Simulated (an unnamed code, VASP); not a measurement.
One calculation of GaCo, two programs

```
CELL_PARAMETERS angstrom
2.88310 0.00000 0.00000
0.00000 2.88310 0.00000
0.00000 0.00000 2.88310
ATOMIC_POSITIONS crystal
Ga 0.50000 0.50000 0.50000
Co 0.95095 0.95095 0.93063
```

Alike in both runs: task single point; functional PBEsol; k mesh 16 × 16 × 16; occupations gaussian, width 0.15 eV; no spin polarisation.

|  | VASP | unnamed code |
| --- | --- | --- |
| version | VASP 6.6.1 | unnamed code |
| potentials or method | VASP PAW PBE potentials, release 64 (Ga_d, Co) | scalar-relativistic, plane waves, PAW |
| plane-wave cutoff (eV) | 520 | 420 |
| valence electrons in the cell | 22 | 30 |

|  | VASP | unnamed code | unnamed code less VASP |
| --- | --- | --- | --- |
| gap on the k mesh at the Fermi level (eV) | none | none | - |
| pressure (GPa) | -1.5 | -1.4 | +0.08 |
| traceless stress, the component that is largest in VASP (GPa) | 5.28 | 5.26 | -0.020 |
| rms of the force components (eV/Å) | 1.166 | 1.158 | -0.0075 |

VASP's potentials were made for PBE, not for PBEsol. Atom by atom the forces differ by 0.007 eV/Å (rms over components). A gap of «none» marks a metal or a gap that the smearing closes. The functional is the same, so the differences come from potentials, cutoffs and numerics. VASP's potentials hold 22 valence electrons a cell and the unnamed code's 30, so a difference there can come from the potentials and not from the codes.

Cost of the runs:

|  | VASP | unnamed code |
| --- | --- | --- |
| wall time | not given | 49 s |
| run on | 1 core | 1 thread |
| processor | AMD EPYC 7R13 (Zen 3) | Arm Neoverse V1 |
| launch command | `mpirun -np 1 vasp_std > vasp.out` | `dft run input.yaml --threads 1 --pin off --max-ram 2560MiB --backend cpu --events-out ev --progress --plain --runs-dir out` |

Each run was timed once on a shared host, so it is rough. A time includes anything else that the run computed. The unnamed code was a development build.
